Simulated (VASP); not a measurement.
Wanted: the native input for a VASP 6.6.1 run.

| Item | Value |
| --- | --- |
| Task | relaxation of cell and atoms |
| Functional | PBE |
| Potentials or basis | VASP PAW PBE potentials, release 64 (Hg, Se, Co) |
| Cutoff | 600 eV |
| k mesh | 5 × 5 × 5 |
| Occupations | fermi-dirac, width 0.005 eV |
| Spin | no spin polarisation |
| Hubbard terms | Co d U = 1.0 eV |
| Dipole correction | no |
| Further INCAR settings | ALGO = Normal; EDIFF = 1e-07; IBRION = 2; EDIFFG = -0.01; NSW = 60; ISIF = 3 |

The structure of Co2HgSe2 lies in POSCAR:

```
Co2HgSe2
1.0
    0.0000000000      3.7440530000      0.0000000000
    3.7440530000      0.0000000000      0.0000000000
    1.8720260000      1.8720260000     -6.5668480000
Hg Se Co
1 2 2
Direct
    0.0000000000      0.0000000000      0.0000000000
    0.3537000000      0.3537000000      0.2926000000
    0.6463000000      0.6463000000      0.7074000000
    0.7500000000      0.2500000000      0.5000000000
    0.2500000000      0.7500000000      0.5000000000
```

The input as run:

INCAR

```
PREC = Accurate ; ENCUT = 600
EDIFF = 1E-7 ; ISMEAR = -1
SIGMA = 0.005 ; LREAL = F
LASPH = T ; NELM = 150
ALGO = Normal ; ISIF = 3
LWAVE = F ; LCHARG = F
LMAXMIX = 4 ; LDAU = T
LDAUTYPE = 2 ; LDAUL = -1 -1 2
LDAUU = 0 0 1 ; LDAUJ = 0 0 0
LDAUPRINT = 1 ; GGA = PE
IBRION = 2 ; NSW = 60
EDIFFG = -0.01
```

KPOINTS

```
regular mesh
0
Gamma
  5 5 5
```

Potentials or basis: VASP PAW PBE potentials, release 64 (Hg, Se, Co).

Command:

```sh
$ cat potpaw_PBE.64/Hg/POTCAR potpaw_PBE.64/Se/POTCAR potpaw_PBE.64/Co/POTCAR > POTCAR
$ mpirun -np 1 vasp_std > vasp.out
```

Results of the run:

* Relaxed volume: 22.67 Å³/atom
* Relaxed cell: a = 3.628 Å, b = 3.628 Å, c = 8.984 Å, α = 78.35°, β = 78.35°, γ = 90.00°
* Space group after relaxing (to 0.1 Å): I4/mmm (No. 139)
* Energy gained by relaxing: 99.0 meV/atom
* Ionic steps: 27
* Pressure after relaxing: 0.0 GPa
* Band gap on the k mesh: zero (bands 21 and 22 overlap by 1.17 eV)

Caveat: the volume moved by over 15 % at a fixed basis, so the end points are rough; spin-orbit coupling is left out, which moves the levels of the heavy elements; the run has no spin polarisation; U without spin polarisation on a metal has little footing.

It took 10 min on 1 thread of Intel(R) Xeon(R) 6975P-C (Granite Rapids), on a shared host, peak memory 0.26 GiB.
